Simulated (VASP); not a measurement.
# Sb in VASP: single point with PBE+D3(BJ)

Aim: the single point of Sb with PBE+D3(BJ).

Everything below comes from runs of VASP 6.6.1. Logs are shortened: lines on timing, memory, paths and dates and some standing lists are left out, and cuts for length are marked.

### Step 1. The cell of the first run

The cell holds a slab with vacuum, 6 atoms: a = 7.094 Å, b = 7.094 Å, c = 21.250 Å, α = 90.00°, β = 90.00°, γ = 120.00°.

### Step 2. Single point, PBE+D3(BJ)

Input file INCAR:

```
ALGO = Normal
DIPOL = 0.5 0.5 0.610
EDIFF = 1E-6
ENCUT = 400
GGA = PE
GGA_COMPAT = F
IDIPOL = 3
ISIF = 2
ISMEAR = 0
IVDW = 12
LASPH = T
LCHARG = F
LDIPOL = T
LREAL = F
LWAVE = F
NBANDS = 24
NELM = 120
NELMDL = -8
PREC = Accurate
SIGMA = 0.04
```

Input file KPOINTS:

```
k-points
0
Gamma
  6 6 1
```

Input file POSCAR:

```
Sb
1.0
    7.0943203333      0.0000000000      0.0000000000
   -3.5471601666      6.1438616312      0.0000000000
    0.0000000000      0.0000000000     21.2500000000
Sb
6
Direct
    0.6666670000      0.6666670000      0.5709950142
    0.3338407088      0.9940804682      0.5714785587
    1.0049056036      0.3372990341      0.5713224716
    0.3360258676      0.3307062464      0.6478901046
    0.9980970306      0.6653278876      0.6490436871
    0.6712783127      1.0020220430      0.6482528867
```

Potentials or basis: VASP PAW PBE potentials, release 64 (Sb).

Command:

```
> cat potpaw_PBE.64/Sb/POTCAR > POTCAR
> mpirun -np 1 vasp_std > vasp.out
```

OUTCAR:

```text
EDIFF = 1E-6
   ENCUT = 400
   GGA = PE
   ISIF = 2
   ISMEAR = 0
   IVDW = 12
   LASPH = T
   LREAL = F
   NELM = 120
   NELMDL = -8
   PREC = Accurate
 IVDW          = 12

 ion  position               nearest neighbor table
   1  0.667  0.667  0.571-   4 2.87   6 2.88   5 2.88
   2  0.334  0.994  0.571-   6 2.87   5 2.88   4 2.88
   3  0.005  0.337  0.571-   5 2.87   4 2.88   6 2.88
   4  0.336  0.331  0.648-   1 2.87   3 2.88   2 2.88
   5  0.998  0.665  0.649-   3 2.87   2 2.88   1 2.88
   6  0.671  0.002  0.648-   2 2.87   1 2.88   3 2.88

  LATTYP: Found a hexagonal cell.
 ALAT       =     7.0943203333
 C/A-ratio  =     2.9953538890

  Lattice vectors:

 A1 = (   7.0943203333,   0.0000000000,   0.0000000000)
 A2 = (  -3.5471601666,   6.1438616312,   0.0000000000)
 A3 = (   0.0000000000,   0.0000000000,  21.2500000000)

Analysis of symmetry for initial positions (statically):
=====================================================================
 Subroutine PRICEL returns:
 Original cell was already a primitive cell.

 Routine SETGRP: Setting up the symmetry group for a
 hexagonal supercell.

 Subroutine GETGRP returns: Found  1 space group operations
 (whereof  1 operations were pure point group operations)
 out of a pool of 24 trial point group operations.

The static configuration has the point symmetry C_1 .

Analysis of symmetry for dynamics (positions and initial velocities):
=====================================================================
 Subroutine PRICEL returns:
 Original cell was already a primitive cell.

 Routine SETGRP: Setting up the symmetry group for a
 hexagonal supercell.

 Subroutine GETGRP returns: Found  1 space group operations
 (whereof  1 operations were pure point group operations)
 out of a pool of 24 trial point group operations.

The dynamic configuration has the point symmetry C_1 .

 Subroutine INISYM returns: Found  1 space group operations
 (whereof  1 operations are pure point group operations),
 and found     1 'primitive' translations

----------------------------------------------------------------------------------------

                                     Primitive cell

  volume of cell :     926.2136

  direct lattice vectors                    reciprocal lattice vectors
     7.094320333  0.000000000  0.000000000     0.140957830  0.081382041  0.000000000
    -3.547160167  6.143861631  0.000000000     0.000000000  0.162764082  0.000000000
     0.000000000  0.000000000 21.250000000     0.000000000  0.000000000  0.047058824

  length of vectors
     7.094320333  7.094320333 21.250000000     0.162764082  0.162764082  0.047058824

  position of ions in fractional coordinates (direct lattice)
     0.666667000  0.666667000  0.570995014
     0.333840709  0.994080468  0.571478559
     0.004905604  0.337299034  0.571322472
     0.336025868  0.330706246  0.647890105
     0.998097031  0.665327888  0.649043687
     0.671278313  0.002022043  0.648252887

  ion indices of the primitive-cell ions
   primitive index   ion index
                 1           1
                 2           2
                 3           3
                 4           4
                 5           5
                 6           6

----------------------------------------------------------------------------------------

 KPOINTS: k-points

Automatic generation of k-mesh.
 Grid dimensions read from file:
 generate k-points for:    6    6    1

 Generating k-lattice:

  Cartesian coordinates                     Fractional coordinates (reciprocal lattice)
     0.023492972  0.013563674  0.000000000     0.166666667 -0.000000000  0.000000000
     0.000000000  0.027127347  0.000000000     0.000000000  0.166666667  0.000000000
     0.000000000  0.000000000  0.047058824     0.000000000  0.000000000  1.000000000

  Length of vectors
     0.027127347  0.027127347  0.047058824

  Shift w.r.t. Gamma in fractional coordinates (k-lattice)
     0.000000000  0.000000000  0.000000000

 Subroutine IBZKPT returns following result:
 ===========================================

 Found     20 irreducible k-points:

 Following reciprocal coordinates:
            Coordinates               Weight
  0.000000  0.000000  0.000000      1.000000
  0.166667  0.000000  0.000000      2.000000
  0.000000  0.166667  0.000000      2.000000
 -0.166667  0.166667  0.000000      2.000000
  0.333333  0.000000  0.000000      2.000000
  0.000000  0.333333  0.000000      2.000000
[... 12 lines left out ...]
  0.500000 -0.166667  0.000000      2.000000
  0.333333  0.333333  0.000000      2.000000
   k-points           NKPTS =     20   k-points in BZ     NKDIM =     20   number of bands    NBANDS=     24
   number of dos      NEDOS =    301   number of ions     NIONS =      6
   total plane-waves  NPLWV = 322560
   dimension x,y,z NGX =    48 NGY =   48 NGZ =  140
   dimension x,y,z NGXF=    96 NGYF=   96 NGZF=  280
   ions per type =               6
   NGX,Y,Z   is equivalent  to a cutoff of  11.25, 11.25, 10.95 a.u.
   NGXF,Y,Z  is equivalent  to a cutoff of  22.50, 22.50, 21.91 a.u.
 SYSTEM =  unknown system
   PREC   = accura    normal or accurate (medium, high low for compatibility)
   ISTART =      0    job   : 0-new  1-cont  2-samecut
   ICHARG =      2    charge: 1-file 2-atom 10-const
   ISPIN  =      1    spin polarized calculation?
   LNONCOLLINEAR =      F non collinear calculations
   LSORBIT =      F    spin-orbit coupling
   LASPH  =      T    aspherical Exc in radial PAW
   ENCUT  =  400.0 eV  29.40 Ry    5.42 a.u.  11.57 11.57 34.65*2*pi/ulx,y,z
   NELM   =    120;   NELMIN=  2; NELMDL= -8     # of ELM steps
   EDIFF  = 0.1E-05   stopping-criterion for ELM
   LREAL  =      F    real-space projection
   EDIFFG = 0.1E-04   stopping-criterion for IOM
   NSW    =      0    number of steps for IOM
   IBRION =     -1    ionic relax: 0-MD 1-quasi-New 2-CG
   NFREE  =      0    steps in history (QN), initial steepest desc. (CG)
   ISIF   =      2    stress and relaxation
   ISYM   =      2    0-nonsym 1-usesym 2-fastsym
   POTIM  = 0.5000    time-step for ionic-motion
   TEBEG  =    0.0;   TEEND  =   0.0 temperature during run
   PSTRESS=    0.0 pullay stress
   NELECT =      30.0000    total number of electrons
   NUPDOWN=      -1.0000    fix difference up-down
   EMIN   =  10.00;   EMAX   =-10.00  energy-range for DOS
   EFERMI =   0.00;   METHOD = LEGACY
   ISMEAR =     0;   SIGMA  =   0.04  broadening in eV -4-tet -1-fermi 0-gaus
   EFERMI_NEDOS =   21; number of points for ismear=-14 and -15
   IALGO  =     38    algorithm
   IMIX   =      4    mixing-type and parameters
     AMIX     =   0.40;   BMIX     =  1.00
     AMIX_MAG =   1.60;   BMIX_MAG =  1.00
  volume/ion in A,a.u.               =     154.37      1041.73
  Fermi-wavevector in a.u.,A,eV,Ry     =   0.521849  0.986152  3.705225  0.272326
  Thomas-Fermi vector in A             =   1.540375
   LORBIT       =      0    0 simple, 1 ext, 2 COOP (PROOUT), +10 PAW based schemes
   GGA     = PE    functional components
   LHFCALC =     F    Hartree Fock is set to
   AEXX    =    0.0000 exact exchange contribution
   IVDW    =    12    specifies the selected vdW correction
   LEPSILON=     F    determine dielectric tensor
   LRPA    =     F    only Hartree local field effects (RPA)
 non-spin polarized calculation
 Gauss-broadening in eV      SIGMA  =   0.04
  energy-cutoff  :      400.00
  volume of cell :      926.21
 maximum number of plane-waves:     16875
 NGX is ok and might be reduce to    48

 dipolmoment           0.000000      0.000000      0.000001 electrons x Angstroem

 number of electron      29.9999999 magnetization

 dipolmoment           0.000000      0.000000     -0.000006 electrons x Angstroem

 Free energy of the ion-electron system (eV)
  ---------------------------------------------------
  ext. energy  EPLUGINS =         0.00000000
  ---------------------------------------------------
  free energy    TOTEN  =       -24.31049445 eV

  energy without entropy =      -24.31049445  energy(sigma->0) =      -24.31049445

 E-fermi :  -2.3685     XC(G=0):  -2.5521

 val. band max:       -2.5860341941   @ k =   0.0000   0.0000   0.0000
 cond. band min:      -1.3416160710   @ k =   0.3333   0.3333   0.0000
 fundamental gap:      1.2444181230
 Fermi energy:        -2.3684836320

 k-point     1 :       0.0000    0.0000    0.0000
  band No.  band energies     occupation
      1     -13.9547      2.00000
      2     -11.1160      2.00000
      3     -11.1115      2.00000
      4     -11.0944      2.00000
      5     -11.0902      2.00000
      6      -8.9062      2.00000
[... 16 lines left out ...]
     23       1.0149      0.00000
     24       1.0316      0.00000

 k-point     2 :       0.1667    0.0000    0.0000
  band No.  band energies     occupation
      1     -13.8549      2.00000
      2     -11.7579      2.00000
      3     -11.5945      2.00000
      4     -10.6529      2.00000
      5     -10.4647      2.00000
      6      -8.9007      2.00000
[... 16 lines left out ...]
     23       0.8376      0.00000
     24       1.2720      0.00000

 k-point     3 :       0.0000    0.1667    0.0000
  band No.  band energies     occupation
      1     -13.8549      2.00000
      2     -11.7576      2.00000
      3     -11.5948      2.00000
      4     -10.6531      2.00000
      5     -10.4646      2.00000
      6      -8.9006      2.00000
[... 16 lines left out ...]
     23       0.8366      0.00000
     24       1.2726      0.00000
[... 406 lines left out ...]
 k-point    19 :       0.5000   -0.1667    0.0000
  band No.  band energies     occupation
      1     -13.2728      2.00000
      2     -12.7271      2.00000
      3     -12.2742      2.00000
      4     -10.0776      2.00000
      5      -9.5483      2.00000
      6      -9.0901      2.00000
[... 16 lines left out ...]
     23       0.8993      0.00000
     24       1.0034      0.00000

 k-point    20 :       0.3333    0.3333    0.0000
  band No.  band energies     occupation
      1     -12.8315      2.00000
      2     -12.8197      2.00000
      3     -12.8092      2.00000
      4      -9.4973      2.00000
      5      -9.4886      2.00000
      6      -9.4848      2.00000
[... 16 lines left out ...]
     23       1.0127      0.00000
     24       1.0256      0.00000

------------------------ aborting loop because EDIFF is reached ----------------------------------------

 vacuum level on the upper side and lower side of the slab       (xc-potential included)        -0.143        -0.143

 Edisp (eV)   -1.40131

 E8    (eV) :    -0.6970

  FORCE on cell =-STRESS in cart. coord.  units (eV):
  Direction    XX          YY          ZZ          XY          YZ          ZX
  --------------------------------------------------------------------------------------
  -------------------------------------------------------------------------------------
  Total      -0.65217    -0.65328     0.45673     0.00071    -0.00033    -0.00098
  in kB      -1.12813    -1.13005     0.79006     0.00124    -0.00057    -0.00170
  external pressure =       -0.49 kB  Pullay stress =        0.00 kB

 VOLUME and BASIS-vectors are now :
 -----------------------------------------------------------------------------
  energy-cutoff  :      400.00
  volume of cell :      926.21
      direct lattice vectors                 reciprocal lattice vectors
     7.094320333  0.000000000  0.000000000     0.140957830  0.081382041  0.000000000
    -3.547160167  6.143861631  0.000000000     0.000000000  0.162764082  0.000000000
     0.000000000  0.000000000 21.250000000     0.000000000  0.000000000  0.047058824

 POSITION                                       TOTAL-FORCE (eV/Angst)
 -----------------------------------------------------------------------------------
      2.36477      4.09591     12.13364         0.066187      0.005204     -0.089493
     -1.15779      6.10749     12.14392        -0.040150      0.066843     -0.103476
     -1.16165      2.07232     12.14060        -0.025526     -0.071585     -0.099981
      1.21081      2.03181     13.76766        -0.023783      0.011040      0.107364
      4.72080      4.08768     13.79218         0.022455      0.015180      0.086052
      4.75509      0.01242     13.77537         0.000816     -0.026682      0.099535
 -----------------------------------------------------------------------------------
    total drift:                                0.000101      0.000025     -0.000133

  FREE ENERGIE OF THE ION-ELECTRON SYSTEM (eV)
  ---------------------------------------------------
  free  energy   TOTEN  =       -25.7118004180 eV

  energy  without entropy=      -25.7118004180  energy(sigma->0) =      -25.71180042

 vacuum level on the upper side and lower side of the slab         2.126         2.124
```

Wall time 22 min (1 thread of Oxide Virtual Turin-like, shared host); peak memory 0.7 GiB.

Results:

```
Free energy                : -25.7118 eV
Largest force              : 0.130 eV/Å
Band gap on the k mesh     : 1.24 eV
Dispersion energy per atom : -0.234 eV
```

Forces on the atoms (eV/Å):
```
Sb   0.066  0.005 -0.089
Sb  -0.040  0.067 -0.103
Sb  -0.026 -0.072 -0.100
Sb  -0.024  0.011  0.107
Sb   0.022  0.015  0.086
Sb   0.001 -0.027  0.100
```

Caveat: spin-orbit coupling is left out, which moves the levels of the heavy elements.
